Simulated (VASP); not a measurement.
# AlN (P6_3mc) in VASP: settings compared

AlN is run at these levels: PBE, LDA, PBEsol; tasks: single point.

All numbers are computed with VASP 6.6.1; they aren't measurements. Logs are shortened: lines on timing, memory, paths and dates and some standing lists are left out, and cuts for length are marked.

## Step 1: The cell of the first run

Symmetry: P6_3mc, No. 186, hexagonal system. Conventional cell: a = 3.107 Å, b = 3.107 Å, c = 4.979 Å, α = 90.00°, β = 90.00°, γ = 120.00°. Within 2.5 Å of Al (site symmetry 3m) lie 4 N at 1.89 to 1.90 Å. Within 2.5 Å of N (site symmetry 3m) lie 4 Al at 1.89 to 1.90 Å.

## Step 2: Single point, PBE

Contents of INCAR:

```
  PREC = Accurate
  ENCUT = 520
  EDIFF = 1E-7
  ISMEAR = 0
  SIGMA = 0.01
  LREAL = False
  LASPH = True
  NELM = 80
  ALGO = Normal
  ISIF = 2
  LWAVE = False
  LCHARG = True
  GGA = PE
  LELF = True
  LVHAR = True
  NBANDS = 16
```

Contents of KPOINTS:

```
Automatic mesh
0
Gamma
  3 3 2
```

Contents of POSCAR:

```
AlN
1.0
    3.1066937622      0.0000000000      0.0000000000
   -1.5533468811      2.6904757198      0.0000000000
    0.0000000000      0.0000000000      4.9785915530
Al N
2 2
Direct
    0.3333333333      0.6666666667     -0.0032954729
    0.6666666667      0.3333333333      0.4967045271
    0.3333333333      0.6666666667      0.3782954729
    0.6666666667      0.3333333333      0.8782954729
```

Potentials or basis: VASP PAW PBE potentials, release 64 (Al, N).

Run with:

```
$ cat potpaw_PBE.64/Al/POTCAR potpaw_PBE.64/N/POTCAR > POTCAR
$ mpirun -np 1 vasp_std > vasp.out
```

OUTCAR:

```text
PREC = Accurate
   ENCUT = 520
   EDIFF = 1E-7
   ISMEAR = 0
   LREAL = False
   LASPH = True
   NELM = 80
   ISIF = 2
   GGA = PE

 ion  position               nearest neighbor table
   1  0.333  0.667  0.997-   4 1.89   4 1.89   4 1.89   3 1.90   2 3.07   2 3.07   2 3.07   2 3.07
                             2 3.07   2 3.07
   2  0.667  0.333  0.497-   3 1.89   3 1.89   3 1.89   4 1.90   1 3.07   1 3.07   1 3.07   1 3.07
                             1 3.07   1 3.07
   3  0.333  0.667  0.378-   2 1.89   2 1.89   2 1.89   1 1.90
   4  0.667  0.333  0.878-   1 1.89   1 1.89   1 1.89   2 1.90

  LATTYP: Found a hexagonal cell.
 ALAT       =     3.1066937622
 C/A-ratio  =     1.6025369522

  Lattice vectors:

 A1 = (   3.1066937622,   0.0000000000,   0.0000000000)
 A2 = (  -1.5533468811,   2.6904757198,   0.0000000000)
 A3 = (   0.0000000000,   0.0000000000,   4.9785915530)

Analysis of symmetry for initial positions (statically):
=====================================================================
 Subroutine PRICEL returns:
 Original cell was already a primitive cell.

 Routine SETGRP: Setting up the symmetry group for a
 hexagonal supercell.

 Subroutine GETGRP returns: Found 12 space group operations
 (whereof  6 operations were pure point group operations)
 out of a pool of 24 trial point group operations.

The static configuration has the point symmetry C_3v.
 The point group associated with its full space group is C_6v.

Analysis of symmetry for dynamics (positions and initial velocities):
=====================================================================
 Subroutine PRICEL returns:
 Original cell was already a primitive cell.

 Routine SETGRP: Setting up the symmetry group for a
 hexagonal supercell.

 Subroutine GETGRP returns: Found 12 space group operations
 (whereof  6 operations were pure point group operations)
 out of a pool of 24 trial point group operations.

The dynamic configuration has the point symmetry C_3v.
 The point group associated with its full space group is C_6v.

 Subroutine INISYM returns: Found 12 space group operations
 (whereof  6 operations are pure point group operations),
 and found     1 'primitive' translations

----------------------------------------------------------------------------------------

                                     Primitive cell

  volume of cell :      41.6135
[... 74 lines left out ...]
   EDIFF  = 0.1E-06   stopping-criterion for ELM
   LREAL  =      F    real-space projection
   EDIFFG = 0.1E-05   stopping-criterion for IOM
   NSW    =      0    number of steps for IOM
   IBRION =     -1    ionic relax: 0-MD 1-quasi-New 2-CG
   NFREE  =      0    steps in history (QN), initial steepest desc. (CG)
   ISIF   =      2    stress and relaxation
   ISYM   =      2    0-nonsym 1-usesym 2-fastsym
   POTIM  = 0.5000    time-step for ionic-motion
   TEBEG  =    0.0;   TEEND  =   0.0 temperature during run
   PSTRESS=    0.0 pullay stress
   NELECT =      16.0000    total number of electrons
   NUPDOWN=      -1.0000    fix difference up-down
   EMIN   =  10.00;   EMAX   =-10.00  energy-range for DOS
   EFERMI =   0.00;   METHOD = LEGACY
   ISMEAR =     0;   SIGMA  =   0.01  broadening in eV -4-tet -1-fermi 0-gaus
   EFERMI_NEDOS =   21; number of points for ismear=-14 and -15
   IALGO  =     38    algorithm
   IMIX   =      4    mixing-type and parameters
     AMIX     =   0.40;   BMIX     =  1.00
     AMIX_MAG =   1.60;   BMIX_MAG =  1.00
  volume/ion in A,a.u.               =      10.40        70.21
  Fermi-wavevector in a.u.,A,eV,Ry     =   1.190429  2.249585 19.281103  1.417121
  Thomas-Fermi vector in A             =   2.326514
   LORBIT       =      0    0 simple, 1 ext, 2 COOP (PROOUT), +10 PAW based schemes
   GGA     = PE    functional components
   LHFCALC =     F    Hartree Fock is set to
   AEXX    =    0.0000 exact exchange contribution
   IVDW    =     0    specifies the selected vdW correction
   LEPSILON=     F    determine dielectric tensor
   LRPA    =     F    only Hartree local field effects (RPA)
 non-spin polarized calculation
 Gauss-broadening in eV      SIGMA  =   0.01
  energy-cutoff  :      520.00
  volume of cell :       41.61
 maximum number of plane-waves:      1152
 NGX is ok and might be reduce to    24
   NGX = 11   NGY = 11   NGZ = 19

 number of electron      15.9999997 magnetization

 Free energy of the ion-electron system (eV)
  ---------------------------------------------------
  ext. energy  EPLUGINS =         0.00000000
  ---------------------------------------------------
  free energy    TOTEN  =       -29.58289760 eV

  energy without entropy =      -29.58289760  energy(sigma->0) =      -29.58289760

 E-fermi :   6.3392     XC(G=0): -10.9129

 val. band max:        6.2406711123   @ k =   0.0000   0.0000   0.0000
 cond. band min:      10.4657455400   @ k =   0.0000   0.0000   0.0000
 fundamental gap:      4.2250744277
 Fermi energy:         6.3391694445

 k-point     1 :       0.0000    0.0000    0.0000
  band No.  band energies     occupation
      1      -8.9781      2.00000
      2      -6.8124      2.00000
      3       0.2032      2.00000
      4       5.3807      2.00000
      5       5.3807      2.00000
      6       6.0336      2.00000
[... 91 lines left out ...]
      3       1.3772      2.00000
      4       1.3772      2.00000
      5       2.3503      2.00000
      6       2.3503      2.00000
[... 8 lines left out ...]
     15      20.0551      0.00000
     16      20.0551      0.00000

------------------------ aborting loop because EDIFF is reached ----------------------------------------

  FORCE on cell =-STRESS in cart. coord.  units (eV):
  Direction    XX          YY          ZZ          XY          YZ          ZX
  --------------------------------------------------------------------------------------
  -------------------------------------------------------------------------------------
  Total        1.3332005      1.3332005      0.7999132      0.0000000      0.0000000     -0.0000000
  in kB       51.3300896     51.3300896     30.7977826      0.0000000      0.0000000     -0.0000000
  external PRESSURE =      44.4859873 kB  Pullay stress =       0.0000000 kB

 VOLUME and BASIS-vectors are now :
 -----------------------------------------------------------------------------
  energy-cutoff  :      520.00
  volume of cell :       41.61
      direct lattice vectors                 reciprocal lattice vectors
     3.106693762  0.000000000  0.000000000     0.321885605  0.185840740  0.000000000
    -1.553346881  2.690475720  0.000000000     0.000000000  0.371681481  0.000000000
     0.000000000  0.000000000  4.978591553     0.000000000  0.000000000  0.200860020

 POSITION                                       TOTAL-FORCE (eV/Angst)
 -----------------------------------------------------------------------------------
     -0.00000      1.79365      4.96218         0.000000     -0.000000     -0.080674
      1.55335      0.89683      2.47289        -0.000000      0.000000     -0.080674
     -0.00000      1.79365      1.88338         0.000000     -0.000000      0.080674
      1.55335      0.89683      4.37267        -0.000000      0.000000      0.080674
 -----------------------------------------------------------------------------------
    total drift:                               -0.000000     -0.000000     -0.000954

  FREE ENERGIE OF THE ION-ELECTRON SYSTEM (eV)
  ---------------------------------------------------
  free  energy   TOTEN  =       -29.5828976028 eV

  energy  without entropy=      -29.5828976028  energy(sigma->0) =      -29.58289760
```

Wall time 4.8 s (1 thread of Intel Xeon Platinum 8488C (Sapphire Rapids), shared host); peak memory 0.14 GiB.

What came out:

| Quantity | Value |
| --- | --- |
| Free energy | -29.5829 eV |
| Pressure | 4.4 GPa |
| Largest force | 0.081 eV/Å |
| Band gap on the k mesh | 4.22 eV, direct |

Forces on the atoms (eV/Å):
```
Al   0.000  0.000 -0.081
Al   0.000  0.000 -0.081
N    0.000  0.000  0.081
N    0.000  0.000  0.081
```

Levels at points of the mesh, in eV from the valence-band top:
| k point | band 6 | band 7 | band 8 | band 9 | band 10 | band 11 |
| --- | --- | --- | --- | --- | --- | --- |
| (0.00, 0.00, 0.00) | -0.21 | -0.21 | 0.00 | 4.22 | 6.67 | 10.63 |
| (0.00, 0.00, 0.50) | -0.54 | -0.54 | -0.54 | 6.49 | 6.49 | 10.32 |

Caveat: the k points lie up to 0.78 Å⁻¹ apart.

## Step 3: Single point, LDA

Contents of INCAR:

```
SYSTEM = AlN
ALGO = Normal
EDIFF = 1E-6
ENCUT = 520
ISIF = 2
ISMEAR = 0
LASPH = .TRUE.
LCHARG = .TRUE.
LELF = .TRUE.
LREAL = .FALSE.
LVHAR = .TRUE.
LWAVE = .FALSE.
NBANDS = 16
NELM = 60
PREC = Accurate
SIGMA = 0.01
```

Contents of KPOINTS:

```
k-points
0
G
  6 6 2
  0 0 0
```

POSCAR is that of step 2.

Potentials or basis: VASP PAW LDA potentials, release 64 (Al, N).

Run with:

```
$ cat potpaw_LDA.64/Al/POTCAR potpaw_LDA.64/N/POTCAR > POTCAR
$ mpirun -np 1 vasp_std > vasp.out
```

Run time: 9.4 s. Hardware: 1 thread of Intel Xeon Platinum 8488C (Sapphire Rapids), shared host; peak memory 0.13 GiB.

The run converged. Its results:

```yaml
Free_energy: -32.8338 eV
Pressure: -3.3 GPa
Largest_force: 0.004 eV/Å
Band_gap_on_the_k_mesh: 4.27 eV, direct
```

Forces on the atoms (eV/Å):
```
Al   0.000  0.000 -0.004
Al   0.000  0.000 -0.004
N    0.000  0.000  0.004
N    0.000  0.000  0.004
```

Levels at points of the mesh, in eV from the valence-band top:
| k point | band 5 | band 6 | band 7 | band 8 | band 9 | band 10 | band 11 | band 12 |
| --- | --- | --- | --- | --- | --- | --- | --- | --- |
| (0.00, 0.00, 0.00) | -0.86 | -0.21 | -0.21 | 0.00 | 4.27 | 6.59 | 10.50 | 10.98 |
| (0.50, 0.00, 0.00) | -3.38 | -2.11 | -1.81 | -0.69 | 5.68 | 5.69 | 8.12 | 10.17 |
| (0.00, 0.00, 0.50) | -0.55 | -0.55 | -0.55 | -0.55 | 6.46 | 6.46 | 10.17 | 10.17 |
| (0.50, 0.00, 0.50) | -1.48 | -1.48 | -1.38 | -1.38 | 5.20 | 5.20 | 9.10 | 9.10 |

Caveat: the k points lie up to 0.63 Å⁻¹ apart.

## Step 4: Single point, PBE

Contents of INCAR:

```
SYSTEM = AlN
PREC = Accurate
ENCUT = 600
EDIFF = 1E-6
ISMEAR = 0
SIGMA = 0.01
LREAL = .False.
LASPH = .True.
NELM = 120
ALGO = Normal
ISIF = 2
LWAVE = .False.
LCHARG = .False.
GGA = PE
NBANDS = 16
GGA_COMPAT = .False.
```

Contents of KPOINTS:

```
Automatic mesh
0
Gamma
  6 6 2
  0 0 0
```

POSCAR is that of step 3.

Potentials or basis: VASP PAW PBE potentials, release 64 (Al, N).

Run with:

```
$ cat potpaw_PBE.64/Al/POTCAR potpaw_PBE.64/N/POTCAR > POTCAR
$ mpirun -np 1 vasp_std > vasp.out
```

It took 19 s on 1 thread of Intel Xeon 8259CL, shared host; peak memory 0.17 GiB.

The run converged. Its results:

* Free energy: -29.7695 eV
* Pressure: 4.2 GPa
* Largest force: 0.011 eV/Å
* Band gap on the k mesh: 4.24 eV, direct

Forces in eV/Å, atoms in the order of the input:
```
Al   0.000  0.000 -0.011
Al   0.000  0.000 -0.011
N    0.000  0.000  0.011
N    0.000  0.000  0.011
```

Stress tensor (GPa, compression positive):
```
4.28 0.00 0.00
0.00 4.28 0.00
0.00 0.00 4.16
```

Levels at points of the mesh, in eV from the valence-band top:
| k point | band 4 | band 5 | band 6 | band 7 | band 8 | band 9 | band 10 | band 11 | band 12 | band 13 |
| --- | --- | --- | --- | --- | --- | --- | --- | --- | --- | --- |
| (0.00, 0.00, 0.00) | -0.86 | -0.86 | -0.21 | -0.21 | 0.00 | 4.24 | 6.70 | 10.64 | 11.19 | 11.19 |
| (0.50, 0.00, 0.00) | -4.17 | -3.35 | -2.09 | -1.78 | -0.69 | 5.81 | 5.83 | 8.22 | 10.31 | 10.94 |
| (0.00, 0.00, 0.50) | -3.34 | -0.54 | -0.54 | -0.54 | -0.54 | 6.51 | 6.51 | 10.35 | 10.35 | 11.51 |
| (0.50, 0.00, 0.50) | -5.61 | -1.46 | -1.46 | -1.37 | -1.37 | 5.32 | 5.32 | 9.28 | 9.28 | 11.86 |

Caveat: the k points lie up to 0.63 Å⁻¹ apart.

## Step 5: Single point, PBEsol

Contents of INCAR:

```
SYSTEM = AlN
  ALGO = Normal
  EDIFF = 1E-6
  ENCUT = 600
  GGA = PS
  GGA_COMPAT = .FALSE.
  ISIF = 2
  ISMEAR = 0
  LASPH = .TRUE.
  LCHARG = .FALSE.
  LREAL = .FALSE.
  LWAVE = .FALSE.
  NBANDS = 16
  NELM = 120
  PREC = Accurate
  SIGMA = 0.01
```

Contents of KPOINTS:

```
k-points
0
G
  6 6 2
  0 0 0
```

POSCAR is that of step 4.

Run with:

```
$ cat potpaw_PBE.64/Al/POTCAR potpaw_PBE.64/N/POTCAR > POTCAR
$ mpirun -np 1 vasp_std > vasp.out
```

It took 22 s on 1 thread of Intel Xeon 8259CL, shared host; peak memory 0.17 GiB.

Results (log left out):

```
Free energy            : -31.3133 eV
Pressure               : 0.9 GPa
Largest force          : 0.014 eV/Å
Band gap on the k mesh : 4.17 eV, direct
```

Forces on the atoms (eV/Å):
```
Al   0.000  0.000 -0.014
Al   0.000  0.000 -0.014
N    0.000  0.000  0.014
N    0.000  0.000  0.014
```

Stress tensor (GPa, compression positive):
```
1.02 0.00 0.00
0.00 1.02 0.00
0.00 0.00 0.74
```

Levels at points of the mesh, in eV from the valence-band top:
```csv
k point,band 4,band 5,band 6,band 7,band 8,band 9,band 10,band 11,band 12,band 13
"(0.00, 0.00, 0.00)",-0.86,-0.86,-0.21,-0.21,0.00,4.17,6.62,10.54,11.08,11.08
"(0.50, 0.00, 0.00)",-4.21,-3.38,-2.10,-1.81,-0.69,5.68,5.70,8.13,10.20,10.82
"(0.00, 0.00, 0.50)",-3.37,-0.55,-0.55,-0.55,-0.55,6.43,6.43,10.25,10.25,11.40
"(0.50, 0.00, 0.50)",-5.66,-1.48,-1.48,-1.38,-1.38,5.19,5.19,9.16,9.16,11.78
```

Caveat: the k points lie up to 0.63 Å⁻¹ apart; the PAW data sets were made with another functional, which shifts forces and pressure a little.

## Step 6: Single point, PBE

Contents of INCAR:

```
SYSTEM = AlN
PREC = Accurate
ENCUT = 600
EDIFF = 1E-6
ISMEAR = 0
SIGMA = 0.01
LREAL = .False.
LASPH = .True.
NELM = 120
ALGO = Normal
ISIF = 2
LWAVE = .False.
LCHARG = .False.
GGA = PE
NBANDS = 16
GGA_COMPAT = .False.
```

Contents of KPOINTS:

```
Automatic mesh
0
Gamma
  6 6 4
  0 0 0
```

POSCAR is that of step 5.

Potentials or basis: VASP PAW PBE potentials, release 64 (Al, N).

Run with:

```
$ cat potpaw_PBE.64/Al/POTCAR potpaw_PBE.64/N/POTCAR > POTCAR
$ mpirun -np 1 vasp_std > vasp.out
```

OUTCAR:

```text
SYSTEM = AlN
   PREC = Accurate
   ENCUT = 600
   EDIFF = 1E-6
   ISMEAR = 0
   LREAL = .False.
   LASPH = .True.
   NELM = 120
   ISIF = 2
   GGA = PE

 ion  position               nearest neighbor table
   1  0.333  0.667  0.997-   4 1.89   4 1.89   4 1.89   3 1.90   2 3.07   2 3.07   2 3.07   2 3.07
                             2 3.07   2 3.07
   2  0.667  0.333  0.497-   3 1.89   3 1.89   3 1.89   4 1.90   1 3.07   1 3.07   1 3.07   1 3.07
                             1 3.07   1 3.07
   3  0.333  0.667  0.378-   2 1.89   2 1.89   2 1.89   1 1.90
   4  0.667  0.333  0.878-   1 1.89   1 1.89   1 1.89   2 1.90

[... 598 lines left out ...]
  -------------------------------------------------------------------------------------
  Total        1.1245541      1.1245541      1.0782157      0.0000000      0.0000000      0.0000000
  in kB       43.2969109     43.2969109     41.5128190      0.0000000      0.0000000      0.0000000
  external PRESSURE =      42.7022136 kB  Pullay stress =       0.0000000 kB

 VOLUME and BASIS-vectors are now :
 -----------------------------------------------------------------------------
  energy-cutoff  :      600.00
  volume of cell :       41.61
      direct lattice vectors                 reciprocal lattice vectors
     3.106693762  0.000000000  0.000000000     0.321885605  0.185840740  0.000000000
    -1.553346881  2.690475720  0.000000000     0.000000000  0.371681481  0.000000000
     0.000000000  0.000000000  4.978591553     0.000000000  0.000000000  0.200860020

 POSITION                                       TOTAL-FORCE (eV/Angst)
 -----------------------------------------------------------------------------------
     -0.00000      1.79365      4.96218        -0.000000      0.000000     -0.010159
      1.55335      0.89683      2.47289         0.000000     -0.000000     -0.010159
     -0.00000      1.79365      1.88338         0.000000     -0.000000      0.010159
      1.55335      0.89683      4.37267        -0.000000      0.000000      0.010159
 -----------------------------------------------------------------------------------
    total drift:                               -0.000000      0.000000     -0.001065

  FREE ENERGIE OF THE ION-ELECTRON SYSTEM (eV)
  ---------------------------------------------------
  free  energy   TOTEN  =       -29.7695580275 eV

  energy  without entropy=      -29.7695580275  energy(sigma->0) =      -29.76955803
```

stdout:

```text
POSCAR found type information on POSCAR AlN
 POSCAR found :  2 types and       4 ions
 scaLAPACK will be used
 LDA part: xc-table for (Slater+PW92), standard interpolation
 POSCAR, INCAR and KPOINTS ok, starting setup
 FFT: planning ... GRIDC
 FFT: planning ... GRID_SOFT
 FFT: planning ... GRID
 WAVECAR not read
 entering main loop
```

It took 31 s on 1 thread of Intel Xeon 8259CL, shared host; peak memory 0.17 GiB.

What came out:

```
Free energy            : -29.7696 eV
Pressure               : 4.3 GPa
Largest force          : 0.010 eV/Å
Band gap on the k mesh : 4.24 eV, direct
```

Forces on the atoms (eV/Å):
```
Al   0.000  0.000 -0.010
Al   0.000  0.000 -0.010
N    0.000  0.000  0.010
N    0.000  0.000  0.010
```

Levels at points of the mesh, in eV from the valence-band top:
```csv
k point,band 6,band 7,band 8,band 9,band 10,band 11
"(0.00, 0.00, 0.00)",-0.21,-0.21,0.00,4.24,6.70,10.64
"(0.50, 0.00, 0.00)",-2.09,-1.78,-0.69,5.81,5.83,8.22
"(0.00, 0.00, 0.50)",-0.54,-0.54,-0.54,6.51,6.51,10.35
"(0.50, 0.00, 0.50)",-1.47,-1.37,-1.37,5.32,5.32,9.28
```

As with any semilocal functional, this PBE gap is likely too small.

## Step 7: The runs side by side

```tsv
level	potentials or basis	k mesh	cutoff (eV)	gap on the mesh (eV)	pressure (GPa)	largest force (eV/Å)
PBE	VASP PAW PBE potentials, release 64 (Al, N)	3 × 3 × 2	520	4.22	4.4	0.08
LDA	VASP PAW LDA potentials, release 64 (Al, N)	6 × 6 × 2	520	4.27	-3.3	-
PBE	VASP PAW PBE potentials, release 64 (Al, N)	6 × 6 × 2	600	4.24	4.2	0.01
PBEsol	VASP PAW PBE potentials, release 64 (Al, N)	6 × 6 × 2	600	4.17	0.9	0.01
PBE	VASP PAW PBE potentials, release 64 (Al, N)	6 × 6 × 4	600	4.24	4.3	0.01
```

Alike in all rows: task single point; no spin polarisation; cell as given; smearing gaussian 0.01 eV.

Caveats: some runs use coarse meshes; the PAW data sets were made with another functional, which shifts forces and pressure a little (some runs).

Absolute energies hang on the potentials; compare differences alone.
